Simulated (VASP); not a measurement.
# BN (F-43m) in VASP: single point with r2SCAN

Aim: the single point of BN with r2SCAN.

Everything below comes from runs of VASP 6.6.1. Logs are shortened: lines on timing, memory, paths and dates and some standing lists are left out, and cuts for length are marked.

### 1 The cell of the first run

Symmetry: F-43m, No. 216, cubic system. The conventional cell has a = 3.610 Å, b = 3.610 Å, c = 3.610 Å, α = 90.00°, β = 90.00°, γ = 90.00°. Within 2.1 Å of B (site symmetry -43m) lie 4 N at 1.56 Å. Within 2.1 Å of N (site symmetry -43m) lie 4 B at 1.56 Å.

### 2 Single point, r2SCAN

POSCAR reads:

```
BN
1.0
    0.0000000000      1.8048254535      1.8048254535
    1.8048254535      0.0000000000      1.8048254535
    1.8048254535      1.8048254535      0.0000000000
B N
1 1
Direct
    0.0000000000      0.0000000000      0.0000000000
    0.2500000000      0.2500000000      0.2500000000
```

INCAR.step1 reads:

```
SYSTEM = BN
PREC = Accurate
ENCUT = 1460
ISMEAR = 0
SIGMA = 0.01
LREAL = .False.
LASPH = .True.
NELM = 120
NBANDS = 11
GGA = PE
ALGO = Normal
EDIFF = 1E-5
LWAVE = .True.
LCHARG = .False.
GGA_COMPAT = .False.
```

INCAR.step2 reads:

```
SYSTEM = BN
PREC = Accurate
ENCUT = 1460
EDIFF = 1E-6
ISMEAR = 0
SIGMA = 0.01
LREAL = .False.
LASPH = .True.
NELM = 120
ALGO = Normal
ISIF = 2
LWAVE = .False.
LCHARG = .False.
METAGGA = R2SCAN
LMIXTAU = .True.
NBANDS = 11
ISTART = 1
GGA_COMPAT = .False.
```

KPOINTS reads:

```
regular mesh
0
Gamma
  8 8 8
  0 0 0
```

Potentials or basis: VASP PAW PBE potentials, release 64 (B_h, N_h).

Run with:

```bash
$ cat potpaw_PBE.64/B_h/POTCAR potpaw_PBE.64/N_h/POTCAR > POTCAR
$ cp INCAR.step1 INCAR
$ mpirun -np 1 vasp_std > vasp.out
$ cp INCAR.step2 INCAR
$ mpirun -np 1 vasp_std > vasp.out
```

OUTCAR:

```text
SYSTEM = BN
   PREC = Accurate
   ENCUT = 1460
   EDIFF = 1E-6
   ISMEAR = 0
   LREAL = .False.
   LASPH = .True.
   NELM = 120
   ISIF = 2
   METAGGA = R2SCAN
   ISTART = 1

 ion  position               nearest neighbor table
   1  0.000  0.000  0.000-
   2  0.250  0.250  0.250-

  LATTYP: Found a face centered cubic cell.
 ALAT       =     3.6096509070

  Lattice vectors:

 A1 = (   0.0000000000,   1.8048254535,   1.8048254535)
 A2 = (   1.8048254535,   0.0000000000,   1.8048254535)
 A3 = (   1.8048254535,   1.8048254535,   0.0000000000)

Analysis of symmetry for initial positions (statically):
=====================================================================
 Subroutine PRICEL returns:
 Original cell was already a primitive cell.

 Routine SETGRP: Setting up the symmetry group for a
 face centered cubic supercell.

 Subroutine GETGRP returns: Found 24 space group operations
 (whereof 24 operations were pure point group operations)
 out of a pool of 48 trial point group operations.

The static configuration has the point symmetry T_d .

Analysis of symmetry for dynamics (positions and initial velocities):
=====================================================================
 Subroutine PRICEL returns:
 Original cell was already a primitive cell.

 Routine SETGRP: Setting up the symmetry group for a
 face centered cubic supercell.

 Subroutine GETGRP returns: Found 24 space group operations
 (whereof 24 operations were pure point group operations)
 out of a pool of 48 trial point group operations.

The dynamic configuration has the point symmetry T_d .

 Subroutine INISYM returns: Found 24 space group operations
 (whereof 24 operations are pure point group operations),
 and found     1 'primitive' translations

----------------------------------------------------------------------------------------

                                     Primitive cell

  volume of cell :      11.7581

  direct lattice vectors                    reciprocal lattice vectors
     0.000000000  1.804825453  1.804825453    -0.277035100  0.277035100  0.277035100
     1.804825453  0.000000000  1.804825453     0.277035100 -0.277035100  0.277035100
     1.804825453  1.804825453  0.000000000     0.277035100  0.277035100 -0.277035100

  length of vectors
     2.552408634  2.552408634  2.552408634     0.479838869  0.479838869  0.479838869

  position of ions in fractional coordinates (direct lattice)
     0.000000000  0.000000000  0.000000000
     0.250000000  0.250000000  0.250000000

  ion indices of the primitive-cell ions
   primitive index   ion index
                 1           1
                 2           2

----------------------------------------------------------------------------------------

 KPOINTS: regular mesh

Automatic generation of k-mesh.
 Grid dimensions read from file:
 generate k-points for:    8    8    8

 Generating k-lattice:

  Cartesian coordinates                     Fractional coordinates (reciprocal lattice)
    -0.034629388  0.034629388  0.034629388     0.125000000  0.000000000  0.000000000
     0.034629388 -0.034629388  0.034629388     0.000000000  0.125000000  0.000000000
     0.034629388  0.034629388 -0.034629388     0.000000000  0.000000000  0.125000000

  Length of vectors
     0.059979859  0.059979859  0.059979859

  Shift w.r.t. Gamma in fractional coordinates (k-lattice)
     0.000000000  0.000000000  0.000000000

 Subroutine IBZKPT returns following result:
 ===========================================

 Found     29 irreducible k-points:

 Following reciprocal coordinates:
            Coordinates               Weight
  0.000000  0.000000  0.000000      1.000000
  0.125000  0.000000  0.000000      8.000000
  0.250000  0.000000  0.000000      8.000000
  0.375000  0.000000  0.000000      8.000000
  0.500000  0.000000  0.000000      4.000000
  0.125000  0.125000  0.000000      6.000000
[... 16 lines left out ...]
  0.500000  0.250000  0.125000     48.000000
 -0.375000  0.250000  0.125000     24.000000
 [... further k-points ...]
   k-points           NKPTS =     29   k-points in BZ     NKDIM =     29   number of bands    NBANDS=     11
   number of dos      NEDOS =    301   number of ions     NIONS =      2
   total plane-waves  NPLWV =  32768
   dimension x,y,z NGX =    32 NGY =   32 NGZ =   32
   dimension x,y,z NGXF=    64 NGYF=   64 NGZF=   64
   ions per type =               1   1
   NGX,Y,Z   is equivalent  to a cutoff of  20.84, 20.84, 20.84 a.u.
   NGXF,Y,Z  is equivalent  to a cutoff of  41.69, 41.69, 41.69 a.u.
 SYSTEM =  BN
   PREC   = accura    normal or accurate (medium, high low for compatibility)
   ISTART =      1    job   : 0-new  1-cont  2-samecut
   ICHARG =      0    charge: 1-file 2-atom 10-const
   ISPIN  =      1    spin polarized calculation?
   LNONCOLLINEAR =      F non collinear calculations
   LSORBIT =      F    spin-orbit coupling
   LASPH  =      T    aspherical Exc in radial PAW
   ENCUT  = 1460.0 eV 107.31 Ry   10.36 a.u.   7.95  7.95  7.95*2*pi/ulx,y,z
   NELM   =    120;   NELMIN=  2; NELMDL=  0     # of ELM steps
   EDIFF  = 0.1E-05   stopping-criterion for ELM
   LREAL  =      F    real-space projection
   EDIFFG = 0.1E-04   stopping-criterion for IOM
   NSW    =      0    number of steps for IOM
   IBRION =     -1    ionic relax: 0-MD 1-quasi-New 2-CG
   NFREE  =      0    steps in history (QN), initial steepest desc. (CG)
   ISIF   =      2    stress and relaxation
   ISYM   =      2    0-nonsym 1-usesym 2-fastsym
   POTIM  = 0.5000    time-step for ionic-motion
   TEBEG  =    0.0;   TEEND  =   0.0 temperature during run
   PSTRESS=    0.0 pullay stress
   NELECT =       8.0000    total number of electrons
   NUPDOWN=      -1.0000    fix difference up-down
   EMIN   =  10.00;   EMAX   =-10.00  energy-range for DOS
   EFERMI =   0.00;   METHOD = LEGACY
   ISMEAR =     0;   SIGMA  =   0.01  broadening in eV -4-tet -1-fermi 0-gaus
   EFERMI_NEDOS =   21; number of points for ismear=-14 and -15
   IALGO  =     38    algorithm
   IMIX   =      4    mixing-type and parameters
     AMIX     =   0.40;   BMIX     =  1.00
     AMIX_MAG =   1.60;   BMIX_MAG =  1.00
  volume/ion in A,a.u.               =       5.88        39.67
  Fermi-wavevector in a.u.,A,eV,Ry     =   1.439880  2.720979 28.208337  2.073254
  Thomas-Fermi vector in A             =   2.558686
   LORBIT       =      0    0 simple, 1 ext, 2 COOP (PROOUT), +10 PAW based schemes
   METAGGA = R2SCAN    functional components
   LHFCALC =     F    Hartree Fock is set to
   AEXX    =    0.0000 exact exchange contribution
   IVDW    =     0    specifies the selected vdW correction
   LEPSILON=     F    determine dielectric tensor
   LRPA    =     F    only Hartree local field effects (RPA)
 non-spin polarized calculation
 Gauss-broadening in eV      SIGMA  =   0.01
  energy-cutoff  :     1460.00
  volume of cell :       11.76
 maximum number of plane-waves:      1524
   NGX = 15   NGY = 15   NGZ = 15

 number of electron       8.0000000 magnetization

 Free energy of the ion-electron system (eV)
  ---------------------------------------------------
  ext. energy  EPLUGINS =         0.00000000
  ---------------------------------------------------
  free energy    TOTEN  =       -19.20374119 eV

  energy without entropy =      -19.20374119  energy(sigma->0) =      -19.20374119

 E-fermi :   9.0744     XC(G=0): -13.7799

 val. band max:        8.9855214694   @ k =   0.0000   0.0000   0.0000
 cond. band min:      13.9833841675   @ k =   0.5000   0.5000   0.0000
 fundamental gap:      4.9978626981
 Fermi energy:         9.0744287384

 k-point     1 :       0.0000    0.0000    0.0000
  band No.  band energies     occupation
      1     -12.3488      2.00000
      2       8.9855      2.00000
      3       8.9855      2.00000
      4       8.9855      2.00000
      5      18.5570      0.00000
      6      18.5570      0.00000
      7      18.5570      0.00000
      8      20.1252      0.00000
      9      35.2146      0.00000
     10      37.7429      0.00000
     11      37.7429      0.00000

 k-point     2 :       0.1250    0.0000    0.0000
  band No.  band energies     occupation
      1     -11.9555      2.00000
      2       7.0243      2.00000
      3       8.5925      2.00000
      4       8.5925      2.00000
      5      18.9436      0.00000
      6      19.1581      0.00000
      7      19.1581      0.00000
      8      21.3739      0.00000
      9      34.7103      0.00000
     10      34.7103      0.00000
     11      34.7529      0.00000

 k-point     3 :       0.2500    0.0000    0.0000
  band No.  band energies     occupation
      1     -10.8165      2.00000
      2       3.2559      2.00000
      3       7.8154      2.00000
      4       7.8154      2.00000
      5      19.3784      0.00000
      6      20.1516      0.00000
      7      20.1516      0.00000
      8      23.5886      0.00000
      9      33.6534      0.00000
     10      33.6534      0.00000
     11      33.8547      0.00000

 k-point     4 :       0.3750    0.0000    0.0000
  band No.  band energies     occupation
      1      -9.1499      2.00000
      2      -0.3317      2.00000
      3       7.1931      2.00000
      4       7.1931      2.00000
      5      19.7091      0.00000
      6      20.5091      0.00000
      7      20.5091      0.00000
      8      25.0085      0.00000
      9      33.6775      0.00000
     10      35.3675      0.00000
     11      35.3675      0.00000
[... 239 lines left out ...]
 k-point    22 :       0.3750    0.2500    0.1250
  band No.  band energies     occupation
      1      -9.8473      2.00000
      2       3.0037      2.00000
      3       4.8851      2.00000
      4       6.8806      2.00000
      5      18.2920      0.00000
      6      21.7477      0.00000
      7      22.4665      0.00000
      8      23.3184      0.00000
      9      29.6578      0.00000
     10      36.1020      0.00000
     11      37.8477      0.00000

 k-point    23 :       0.5000    0.2500    0.1250
  band No.  band energies     occupation
      1      -8.2955      2.00000
      2       0.3990      2.00000
      3       4.0211      2.00000
      4       5.9221      2.00000
      5      19.1324      0.00000
      6      21.2075      0.00000
      7      23.6829      0.00000
      8      24.7191      0.00000
      9      30.3951      0.00000
     10      35.6209      0.00000
     11      38.0771      0.00000

 k-point    24 :      -0.3750    0.2500    0.1250
  band No.  band energies     occupation
      1      -7.3085      2.00000
      2      -1.0968      2.00000
      3       3.9361      2.00000
      4       5.4042      2.00000
      5      19.3341      0.00000
      6      20.9836      0.00000
      7      24.3992      0.00000
      8      25.9512      0.00000
      9      29.6840      0.00000
     10      36.3584      0.00000
     11      38.0294      0.00000

 [... further k-points ...]

------------------------ aborting loop because EDIFF is reached ----------------------------------------

  FORCE on cell =-STRESS in cart. coord.  units (eV):
  Direction    XX          YY          ZZ          XY          YZ          ZX
  --------------------------------------------------------------------------------------
  -------------------------------------------------------------------------------------
  Total       -0.0318965     -0.0318965     -0.0318965     -0.0000000      0.0000000      0.0000000
  in kB       -4.3462874     -4.3462874     -4.3462874     -0.0000000      0.0000000      0.0000000
  external PRESSURE =      -4.3462874 kB  Pullay stress =       0.0000000 kB

 VOLUME and BASIS-vectors are now :
 -----------------------------------------------------------------------------
  energy-cutoff  :     1460.00
  volume of cell :       11.76
      direct lattice vectors                 reciprocal lattice vectors
     0.000000000  1.804825453  1.804825453    -0.277035100  0.277035100  0.277035100
     1.804825453  0.000000000  1.804825453     0.277035100 -0.277035100  0.277035100
     1.804825453  1.804825453  0.000000000     0.277035100  0.277035100 -0.277035100

 POSITION                                       TOTAL-FORCE (eV/Angst)
 -----------------------------------------------------------------------------------
      0.00000      0.00000      0.00000         0.000000     -0.000000     -0.000000
      0.90241      0.90241      0.90241        -0.000000      0.000000      0.000000
 -----------------------------------------------------------------------------------
    total drift:                               -0.000000     -0.000000     -0.000000

  FREE ENERGIE OF THE ION-ELECTRON SYSTEM (eV)
  ---------------------------------------------------
  free  energy   TOTEN  =       -19.2037411862 eV

  energy  without entropy=      -19.2037411862  energy(sigma->0) =      -19.20374119
```

It took 95 s on 1 thread of AMD EPYC 7R13 (Zen 3), shared host; peak memory 0.14 GiB.

Results:

```
Free energy            : -19.2037 eV
Pressure               : -0.4 GPa
Band gap on the k mesh : 5.00 eV (least direct gap 9.57 eV)
```

Caveat: the PAW data sets were made with another functional, which shifts forces and pressure a little. A k mesh can miss the band edges.
